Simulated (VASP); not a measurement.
Wanted: the native input for a VASP 6.6.1 run.

```yaml
Task: single point
Functional: PBE
Potentials_or_basis: VASP PAW PBE potentials, release 64 (Zr_sv, Ge_d, Te)
Cutoff: 500 eV
k_mesh: 4 × 4 × 2
Occupations: gaussian, width 0.2 eV
Spin: no spin polarisation
Dipole_correction: no
Further_INCAR_settings: ALGO = Normal; EDIFF = 1e-06; NBANDS = 47
```

The structure of Zr3GeTe4 lies in POSCAR:

```
Zr3GeTe4
1.0
    3.7800697814      0.0000000000      0.0000000000
   -1.8900348907      3.2736364588      0.0000000000
    0.0000000000      0.0000000000     16.3598107576
Zr Ge Te
3 1 4
Direct
    0.0000000000      0.0000000000      0.5000000000
    0.6666666667      0.3333333333      0.2537269571
    0.6666666667      0.3333333333      0.7462730429
    0.0000000000      0.0000000000      0.0000000000
    0.3333333333      0.6666666667      0.1362523834
    0.3333333333      0.6666666667      0.6213296603
    0.3333333333      0.6666666667      0.3786703397
    0.3333333333      0.6666666667      0.8637476166
```

The cell was generated, and may not be a known phase.

One way to write it, as run:

INCAR

```
SYSTEM = Zr3GeTe4
ALGO = Normal ; EDIFF = 1E-6
ENCUT = 500 ; GGA = PE
GGA_COMPAT = .FALSE. ; ISIF = 2
ISMEAR = 0 ; LASPH = .TRUE.
LCHARG = .FALSE. ; LREAL = .FALSE.
LWAVE = .FALSE. ; NBANDS = 47
NELM = 120 ; PREC = Accurate
SIGMA = 0.2
```

KPOINTS

```
k-points
0
G
  4 4 2
  0 0 0
```

Potentials or basis: VASP PAW PBE potentials, release 64 (Zr_sv, Ge_d, Te).

Command:

```bash
$ cat potpaw_PBE.64/Zr_sv/POTCAR potpaw_PBE.64/Ge_d/POTCAR potpaw_PBE.64/Te/POTCAR > POTCAR
$ mpirun -np 1 vasp_std > vasp.out
```

It gave:

```
Pressure               : -0.1 GPa
Largest force          : 0.041 eV/Å
Band gap on the k mesh : zero (bands 37 and 38 overlap by 0.33 eV)
```

Caveat: the k points lie up to 0.48 Å⁻¹ apart; spin-orbit coupling is left out, which moves the levels of the heavy elements.

It took 120 s on 1 thread of Intel(R) Xeon(R) Processor (Emerald Rapids) (shared host), peak memory 0.33 GiB.
